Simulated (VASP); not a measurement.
# K (P6_3/mmc) in VASP: a series of runs

Runs on K. Level: PBE. Tasks: relaxation of shape and atoms at fixed volume.

Program: VASP 6.6.1. These are calculated values, not measurements. Logs are shortened: lines on timing, memory, paths and dates and some standing lists are left out, and cuts for length are marked.

## 1. The cell of the first run

It takes space group P6_3/mmc (No. 194, hexagonal). Conventional cell: a = 3.613 Å, b = 3.613 Å, c = 11.742 Å, α = 90.00°, β = 90.00°, γ = 120.00°. K (site symmetry -3m) has 12 K at 3.60 to 3.61 Å within 4.7 Å. Within 4.7 Å of K (site symmetry -6m2) lie 12 K at 3.60 to 3.61 Å.

This isn't the form of K at room conditions, which is bcc.

## 2. Relaxation of shape and atoms at fixed volume, PBE

The input, INCAR:

```
SYSTEM = K
PREC = Accurate
ENCUT = 600
EDIFF = 1E-6
ISMEAR = -1
SIGMA = 0.1
LREAL = .False.
LASPH = .True.
NELM = 100
ALGO = Normal
ISIF = 4
LWAVE = .False.
LCHARG = .False.
GGA = PE
IBRION = 2
NSW = 50
EDIFFG = -0.005
```

The input, KPOINTS:

```
Automatic mesh
0
Gamma
  8 8 3
  0 0 0
```

The input, POSCAR:

```
K
1.0
    3.6129155327      0.0000000000      0.0000000000
   -1.8064577664      3.1288766331      0.0000000000
    0.0000000000      0.0000000000     11.7419754814
K
4
Direct
    0.0000000000      0.0000000000      0.0000000000
    0.0000000000      0.0000000000      0.5000000000
    0.3333333333      0.6666666667      0.2500000000
    0.6666666667      0.3333333333      0.7500000000
```

Potentials or basis: VASP PAW PBE potentials, release 64 (K_sv).

The run is started by

```sh
$ cat potpaw_PBE.64/K_sv/POTCAR > POTCAR
$ mpirun -np 1 vasp_std > vasp.out
```

OUTCAR:

```text
SYSTEM = K
   PREC = Accurate
   ENCUT = 600
   EDIFF = 1E-6
   ISMEAR = -1
   LREAL = .False.
   LASPH = .True.
   NELM = 100
   ISIF = 4
   GGA = PE
   IBRION = 2
   NSW = 50
   EDIFFG = -0.005

 ion  position               nearest neighbor table
   1  0.000  0.000  0.000-   3 3.60   4 3.60   4 3.60   3 3.60   4 3.60   3 3.60
   2  0.000  0.000  0.500-   3 3.60   4 3.60   4 3.60   3 3.60   4 3.60   3 3.60
   3  0.333  0.667  0.250-   1 3.60   2 3.60   1 3.60   2 3.60   1 3.60   2 3.60
   4  0.667  0.333  0.750-   1 3.60   2 3.60   1 3.60   2 3.60   1 3.60   2 3.60

  LATTYP: Found a hexagonal cell.
 ALAT       =     3.6129155327
 C/A-ratio  =     3.2500000000

  Lattice vectors:

 A1 = (   3.6129155327,   0.0000000000,   0.0000000000)
 A2 = (  -1.8064577664,   3.1288766331,   0.0000000000)
 A3 = (   0.0000000000,   0.0000000000,  11.7419754814)

Analysis of symmetry for initial positions (statically):
=====================================================================
 Subroutine PRICEL returns:
 Original cell was already a primitive cell.

 Routine SETGRP: Setting up the symmetry group for a
 hexagonal supercell.

 Subroutine GETGRP returns: Found 24 space group operations
 (whereof 12 operations were pure point group operations)
 out of a pool of 24 trial point group operations.

The static configuration has the point symmetry D_3d.
 The point group associated with its full space group is D_6h.

Analysis of symmetry for dynamics (positions and initial velocities):
=====================================================================
 Subroutine PRICEL returns:
 Original cell was already a primitive cell.

 Routine SETGRP: Setting up the symmetry group for a
 hexagonal supercell.

 Subroutine GETGRP returns: Found 24 space group operations
 (whereof 12 operations were pure point group operations)
 out of a pool of 24 trial point group operations.

The dynamic configuration has the point symmetry D_3d.
 The point group associated with its full space group is D_6h.

 Subroutine INISYM returns: Found 24 space group operations
 (whereof 12 operations are pure point group operations),
 and found     1 'primitive' translations

----------------------------------------------------------------------------------------

                                     Primitive cell

  volume of cell :     132.7356

  direct lattice vectors                    reciprocal lattice vectors
     3.612915533  0.000000000  0.000000000     0.276784771  0.159801762  0.000000000
    -1.806457766  3.128876633  0.000000000     0.000000000  0.319603525  0.000000000
     0.000000000  0.000000000 11.741975481     0.000000000  0.000000000  0.085164545

  length of vectors
     3.612915533  3.612915533 11.741975481     0.319603525  0.319603525  0.085164545

  position of ions in fractional coordinates (direct lattice)
     0.000000000  0.000000000  0.000000000
     0.000000000  0.000000000  0.500000000
     0.333333333  0.666666667  0.250000000
     0.666666667  0.333333333  0.750000000

  ion indices of the primitive-cell ions
   primitive index   ion index
                 1           1
                 2           2
                 3           3
                 4           4

----------------------------------------------------------------------------------------

 KPOINTS: Automatic mesh

Automatic generation of k-mesh.
 Grid dimensions read from file:
 generate k-points for:    8    8    3

 Generating k-lattice:

  Cartesian coordinates                     Fractional coordinates (reciprocal lattice)
     0.034598096  0.019975220  0.000000000     0.125000000  0.000000000  0.000000000
     0.000000000  0.039950441  0.000000000     0.000000000  0.125000000  0.000000000
     0.000000000  0.000000000  0.028388182     0.000000000  0.000000000  0.333333333

  Length of vectors
     0.039950441  0.039950441  0.028388182

  Shift w.r.t. Gamma in fractional coordinates (k-lattice)
     0.000000000  0.000000000  0.000000000

 Subroutine IBZKPT returns following result:
 ===========================================

 Found     20 irreducible k-points:

 Following reciprocal coordinates:
            Coordinates               Weight
  0.000000  0.000000  0.000000      1.000000
  0.125000 -0.000000  0.000000      6.000000
  0.250000 -0.000000  0.000000      6.000000
  0.375000  0.000000  0.000000      6.000000
  0.500000 -0.000000  0.000000      3.000000
  0.125000  0.125000  0.000000      6.000000
[... 12 lines left out ...]
  0.250000  0.250000  0.333333     12.000000
  0.375000  0.250000  0.333333     12.000000
   k-points           NKPTS =     20   k-points in BZ     NKDIM =     20   number of bands    NBANDS=     22
   number of dos      NEDOS =    301   number of ions     NIONS =      4
   total plane-waves  NPLWV =  86400
   dimension x,y,z NGX =    30 NGY =   30 NGZ =   96
   dimension x,y,z NGXF=    60 NGYF=   60 NGZF=  192
   ions per type =               4
   NGX,Y,Z   is equivalent  to a cutoff of  13.80, 13.80, 13.59 a.u.
   NGXF,Y,Z  is equivalent  to a cutoff of  27.61, 27.61, 27.18 a.u.
 SYSTEM =  K
   PREC   = accura    normal or accurate (medium, high low for compatibility)
   ISTART =      0    job   : 0-new  1-cont  2-samecut
   ICHARG =      2    charge: 1-file 2-atom 10-const
   ISPIN  =      1    spin polarized calculation?
   LNONCOLLINEAR =      F non collinear calculations
   LSORBIT =      F    spin-orbit coupling
   LASPH  =      T    aspherical Exc in radial PAW
   ENCUT  =  600.0 eV  44.10 Ry    6.64 a.u.   7.22  7.22 23.45*2*pi/ulx,y,z
   NELM   =    100;   NELMIN=  2; NELMDL= -5     # of ELM steps
   EDIFF  = 0.1E-05   stopping-criterion for ELM
   LREAL  =      F    real-space projection
   EDIFFG = -.5E-02   stopping-criterion for IOM
   NSW    =     50    number of steps for IOM
   IBRION =      2    ionic relax: 0-MD 1-quasi-New 2-CG
   NFREE  =      1    steps in history (QN), initial steepest desc. (CG)
   ISIF   =      4    stress and relaxation
   ISYM   =      2    0-nonsym 1-usesym 2-fastsym
   POTIM  = 0.5000    time-step for ionic-motion
   TEBEG  =    0.0;   TEEND  =   0.0 temperature during run
   PSTRESS=    0.0 pullay stress
   NELECT =      36.0000    total number of electrons
   NUPDOWN=      -1.0000    fix difference up-down
   EMIN   =  10.00;   EMAX   =-10.00  energy-range for DOS
   EFERMI =   0.00;   METHOD = LEGACY
   ISMEAR =    -1;   SIGMA  =   0.10  broadening in eV -4-tet -1-fermi 0-gaus
   EFERMI_NEDOS =   21; number of points for ismear=-14 and -15
   IALGO  =     38    algorithm
   IMIX   =      4    mixing-type and parameters
     AMIX     =   0.40;   BMIX     =  1.00
     AMIX_MAG =   1.60;   BMIX_MAG =  1.00
  volume/ion in A,a.u.               =      33.18       223.94
  Fermi-wavevector in a.u.,A,eV,Ry     =   1.059692  2.002528 15.278638  1.122948
  Thomas-Fermi vector in A             =   2.195047
   LORBIT       =      0    0 simple, 1 ext, 2 COOP (PROOUT), +10 PAW based schemes
   GGA     = PE    functional components
   LHFCALC =     F    Hartree Fock is set to
   AEXX    =    0.0000 exact exchange contribution
   IVDW    =     0    specifies the selected vdW correction
   LEPSILON=     F    determine dielectric tensor
   LRPA    =     F    only Hartree local field effects (RPA)
 conjugate gradient relaxation of ions
 non-spin polarized calculation
  energy-cutoff  :      600.00
  volume of cell :      132.74
 maximum number of plane-waves:      4457
 NGX is ok and might be reduce to    30

--------------------------------------- Ionic step        1  -------------------------------------------

 number of electron      36.0000002 magnetization

 Free energy of the ion-electron system (eV)
  ---------------------------------------------------
  ext. energy  EPLUGINS =         0.00000000
  ---------------------------------------------------
  free energy    TOTEN  =        -0.86437228 eV

  energy without entropy =       -0.73489319  energy(sigma->0) =       -0.79963273

------------------------ aborting loop because EDIFF is reached ----------------------------------------

  FORCE on cell =-STRESS in cart. coord.  units (eV):
  Direction    XX          YY          ZZ          XY          YZ          ZX
  --------------------------------------------------------------------------------------
  -------------------------------------------------------------------------------------
  Total       10.0809459     10.0809459     10.0432918     -0.0000000      0.0000000      0.0000000
  in kB      121.6814709    121.6814709    121.2269686     -0.0000000      0.0000000      0.0000000
  external PRESSURE =     121.5299701 kB  Pullay stress =       0.0000000 kB

 VOLUME and BASIS-vectors are now :
 -----------------------------------------------------------------------------
  energy-cutoff  :      600.00
  volume of cell :      132.74
      direct lattice vectors                 reciprocal lattice vectors
     3.612915533  0.000000000  0.000000000     0.276784771  0.159801762  0.000000000
    -1.806457766  3.128876633  0.000000000     0.000000000  0.319603525  0.000000000
     0.000000000  0.000000000 11.741975481     0.000000000  0.000000000  0.085164545
[... 39 lines left out ...]
 POSITION                                       TOTAL-FORCE (eV/Angst)
 -----------------------------------------------------------------------------------
      0.00000      0.00000     11.73842        -0.000000      0.000000      0.000000
      0.00000      0.00000      5.86921        -0.000000      0.000000      0.000000
     -0.00000      2.08623      2.93461         0.000000     -0.000000     -0.000000
      1.80673      1.04312      8.80382        -0.000000      0.000000      0.000000
 -----------------------------------------------------------------------------------
    total drift:                               -0.000000      0.000000      0.000000

  FREE ENERGIE OF THE ION-ELECTRON SYSTEM (eV)
  ---------------------------------------------------
  free  energy   TOTEN  =        -0.8643828193 eV

  energy  without entropy=       -0.7349753405  energy(sigma->0) =       -0.79967908

--------------------------------------- Ionic step        3  -------------------------------------------

 number of electron      36.0000002 magnetization

 Free energy of the ion-electron system (eV)
  ---------------------------------------------------
  ext. energy  EPLUGINS =         0.00000000
  ---------------------------------------------------
  free energy    TOTEN  =        -0.86440404 eV

  energy without entropy =       -0.73521414  energy(sigma->0) =       -0.79980909

 E-fermi :   2.6479     XC(G=0):  -8.0163

 val. band max:        2.6346944266   @ k =   0.0000   0.0000   0.0000
 cond. band min:       2.6588812520   @ k =   0.3750   0.1250   0.3333
 fundamental gap:      0.0241868255
 Fermi energy:         2.6478719393

 k-point     1 :       0.0000    0.0000    0.0000
  band No.  band energies     occupation
      1     -29.6609      2.00000
      2     -29.6035      2.00000
      3     -29.6009      2.00000
      4     -29.5424      2.00000
      5     -13.5964      2.00000
      6     -13.2071      2.00000
[... 14 lines left out ...]
     21       4.1791      0.00000
     22       5.6048      0.00000
[... 495 lines left out ...]
 POSITION                                       TOTAL-FORCE (eV/Angst)
 -----------------------------------------------------------------------------------
      0.00000     -0.00000     -0.00000        -0.000000     -0.000000      0.000000
      0.00000      0.00000      5.86388        -0.000000     -0.000000      0.000000
     -0.00000      2.08718      2.93194        -0.000000      0.000000     -0.000000
      1.80755      1.04359      8.79582         0.000000     -0.000000     -0.000000
 -----------------------------------------------------------------------------------
    total drift:                               -0.000000      0.000000     -0.000000

  FREE ENERGIE OF THE ION-ELECTRON SYSTEM (eV)
  ---------------------------------------------------
  free  energy   TOTEN  =        -0.8644040424 eV

  energy  without entropy=       -0.7352141386  energy(sigma->0) =       -0.79980909

 reached required accuracy - stopping structural energy minimisation
```

It took 81 s on 1 thread of Intel Xeon 6975P-C (Granite Rapids), shared host; peak memory 0.3 GiB.

What came out:

```
Free energy               : -0.8644 eV
Energy gained by relaxing : 0.0 meV/atom
Ionic steps               : 3
Pressure after relaxing   : 12.2 GPa
Band gap on the k mesh    : zero (bands 18 and 19 overlap by 2.73 eV)
```

Final structure:
```yaml
crystal:
  lattice:
    - [3.61510, 0.00000, 0.00000]
    - [-1.80755, 3.13077, 0.00000]
    - [0.00000, 0.00000, 11.72776]
  atoms:
    - { symbol: K, position: [0.00000, 0.00000, 0.00000] }
    - { symbol: K, position: [0.00000, 0.00000, 0.50000] }
    - { symbol: K, position: [0.33333, 0.66667, 0.25000] }
    - { symbol: K, position: [0.66667, 0.33333, 0.75000] }
```

Levels at points of the mesh, in eV from the Fermi level:
| k point | band 14 | band 15 | band 16 | band 17 | band 18 | band 19 | band 20 | band 21 | band 22 |
| --- | --- | --- | --- | --- | --- | --- | --- | --- | --- |
| (0.00, 0.00, 0.00) | -15.43 | -15.43 | -15.43 | -3.36 | -1.97 | -1.97 | -0.01 | 1.53 | 2.96 |
| (0.50, 0.00, 0.00) | -15.61 | -15.55 | -15.52 | -0.02 | -0.02 | 0.28 | 0.38 | 1.19 | 1.56 |

## 3. Relaxation of shape and atoms at fixed volume, PBE

This run uses another cell than the first one, of 44.25 Å³/atom.

The input, INCAR:

```
SYSTEM = K
  PREC = Accurate
  ENCUT = 600
  EDIFF = 1E-6
  ISMEAR = -1
  SIGMA = 0.1
  LREAL = .FALSE.
  LASPH = .TRUE.
  NELM = 60
  ALGO = Normal
  ISIF = 4
  LWAVE = .FALSE.
  LCHARG = .FALSE.
  GGA = PE
  IBRION = 2
  NSW = 50
  EDIFFG = -0.005
```

The input, KPOINTS:

```
Automatic mesh
0
G
  8 8 3
  0 0 0
```

The input, POSCAR:

```
K
1.0
    3.9765280818      0.0000000000      0.0000000000
   -1.9882640409      3.4437743377      0.0000000000
    0.0000000000      0.0000000000     12.9237162659
K
4
Direct
    0.0000000000      0.0000000000      0.0000000000
    0.0000000000      0.0000000000      0.5000000000
    0.3333333333      0.6666666667      0.2500000000
    0.6666666667      0.3333333333      0.7500000000
```

Potentials or basis: VASP PAW PBE potentials, release 64 (K_sv).

The run is started by

```sh
$ cat potpaw_PBE.64/K_sv/POTCAR > POTCAR
$ mpirun -np 1 vasp_std > vasp.out
```

Wall time 2.3 min (1 thread of Intel Xeon 6975P-C (Granite Rapids), shared host); peak memory 0.35 GiB.

Results (log left out):

| Quantity | Value |
| --- | --- |
| Free energy | -3.0513 eV |
| Energy gained by relaxing | 0.1 meV/atom |
| Ionic steps | 5 |
| Pressure after relaxing | 4.8 GPa |
| Band gap on the k mesh | zero (bands 18 and 19 overlap by 2.60 eV) |

The path:
| step | energy change (eV) | largest force (eV/Å) | pressure (GPa) | volume (Å³) |
| --- | --- | --- | --- | --- |
| 1 | 0.0000 | 0.0000 | 4.78 | 176.98 |
| 2 | -0.0001 | 0.0000 | 4.78 | 176.98 |
| 3 | -0.0002 | 0.0000 | 4.78 | 176.98 |
| 4 | -0.0001 | 0.0000 | 4.77 | 176.98 |
| 5 | -0.0002 | 0.0000 | 4.78 | 176.98 |

Final structure:
```
K
1.0
     3.98615    0.00000    0.00000
    -1.99307    3.45210    0.00000
     0.00000    0.00000   12.86142
K
4
Direct
  0.00000 0.00000 0.00000
  0.00000 0.00000 0.50000
  0.33333 0.66667 0.25000
  0.66667 0.33333 0.75000
```

Levels at points of the mesh, in eV from the Fermi level:
```csv
k point,band 15,band 16,band 17,band 18,band 19,band 20,band 21,band 22
"(0.00, 0.00, 0.00)",-15.40,-15.40,-2.95,-1.86,-1.86,0.22,0.99,3.01
"(0.50, 0.00, 0.00)",-15.45,-15.44,0.15,0.29,0.40,0.42,1.07,1.35
```

## 4. Relaxation of shape and atoms at fixed volume, PBE

This run uses another cell than the first one, of 61.94 Å³/atom.

The input, INCAR:

```
SYSTEM = K
PREC = Accurate
ENCUT = 600
EDIFF = 1E-6
ISMEAR = -1
SIGMA = 0.1
LREAL = .False.
LASPH = .True.
NELM = 100
ALGO = Normal
ISIF = 4
LWAVE = .False.
LCHARG = .False.
GGA = PE
IBRION = 2
NSW = 50
EDIFFG = -0.005
```

The input, KPOINTS:

```
Automatic mesh
0
Gamma
  8 8 3
  0 0 0
```

The input, POSCAR:

```
K
1.0
    4.4484979930      0.0000000000      0.0000000000
   -2.2242489965      3.8525122706      0.0000000000
    0.0000000000      0.0000000000     14.4576184773
K
4
Direct
    0.0000000000      0.0000000000      0.0000000000
    0.0000000000      0.0000000000      0.5000000000
    0.3333333333      0.6666666667      0.2500000000
    0.6666666667      0.3333333333      0.7500000000
```

The run is started by

```sh
$ cat potpaw_PBE.64/K_sv/POTCAR > POTCAR
$ mpirun -np 1 vasp_std > vasp.out
```

Run time: 2 min. Hardware: 1 thread of Intel Xeon 6975P-C (Granite Rapids), shared host; peak memory 0.46 GiB.

Results (log left out):

* Free energy: -4.1202 eV
* Energy gained by relaxing: 0.0 meV/atom
* Ionic steps: 3
* Pressure after relaxing: 0.9 GPa
* Band gap on the k mesh: zero (bands 18 and 19 overlap by 2.25 eV)

Final structure:
```yaml
crystal:
  lattice:
    - [4.45273, 0.00000, 0.00000]
    - [-2.22637, 3.85618, 0.00000]
    - [0.00000, 0.00000, 14.43013]
  atoms:
    - { symbol: K, position: [0.00000, 0.00000, 0.00000] }
    - { symbol: K, position: [0.00000, 0.00000, 0.50000] }
    - { symbol: K, position: [0.33333, 0.66667, 0.25000] }
    - { symbol: K, position: [0.66667, 0.33333, 0.75000] }
```

Levels at points of the mesh, in eV from the Fermi level:
```
           k point  band 15  band 16  band 17  band 18  band 19  band 20  band 21  band 22
(0.00, 0.00, 0.00)   -15.47   -15.47    -2.40    -1.58    -1.58     0.34     0.67     2.89
(0.50, 0.00, 0.00)   -15.49   -15.49     0.16     0.23     0.60     0.62     0.90     0.99
```

## 5. The runs side by side

| cell | gap on the mesh (eV) | pressure (GPa) |
| --- | --- | --- |
| relaxed from a = 3.613, b = 3.613, c = 11.742 Å, angles 90.0, 90.0, 120.0°, 4 atoms | none | 12.2 |
| relaxed from a = 3.977, b = 3.977, c = 12.924 Å, angles 90.0, 90.0, 120.0°, 4 atoms | none | 4.8 |
| relaxed from a = 4.448, b = 4.448, c = 14.458 Å, angles 90.0, 90.0, 120.0°, 4 atoms | none | 0.9 |

Alike in all rows: task relaxation of shape and atoms at fixed volume; level PBE; potentials or basis VASP PAW PBE potentials, release 64 (K_sv); no spin polarisation; k mesh 8 × 8 × 3; cutoff (eV) 600; smearing fermi-dirac 0.1 eV.

Total energies depend on the potentials used, so only differences within one code and one set of settings carry meaning.

The gap in the log of VASP goes by the Fermi energy; the results here count the filled bands.